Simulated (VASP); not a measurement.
# AlBPd3: single point with PBE

The system is AlBPd3.

```xyz
5
Lattice="3.8665 0.0000 0.0000 0.0000 3.8665 0.0000 0.0000 0.0000 3.8665" Properties=species:S:1:pos:R:3 pbc="T T T"
Al    0.0000    0.0000    0.0000
Pd    0.0000    1.9333    1.9333
Pd    1.9333    0.0000    1.9333
Pd    1.9333    1.9333    0.0000
B     1.9333    1.9333    1.9333
```

```
Program             : VASP 6.6.1
Task                : single point
Functional          : PBE
Potentials or basis : VASP PAW PBE potentials, release 64 (Al, Pd, B)
Cutoff              : 500 eV
k mesh              : 9 × 9 × 9
Occupations         : fermi-dirac, width 0.1 eV
Spin                : no spin polarisation
```

```
Pressure               : 57.2 GPa
Band gap on the k mesh : zero (bands 18 and 19 overlap by 2.75 eV)
```

Levels at points of the mesh, in eV from the Fermi level:
| k point | band 16 | band 17 | band 18 | band 19 | band 20 | band 21 |
| --- | --- | --- | --- | --- | --- | --- |
| (0.00, 0.00, 0.00) | -1.69 | -1.69 | -1.69 | -1.63 | 2.69 | 2.69 |

Run time: 51 s on 1 thread of Intel(R) Xeon(R) Processor (Emerald Rapids), with other jobs on the host, peak memory 0.19 GiB.

Caveat: the cell stands under pressure.
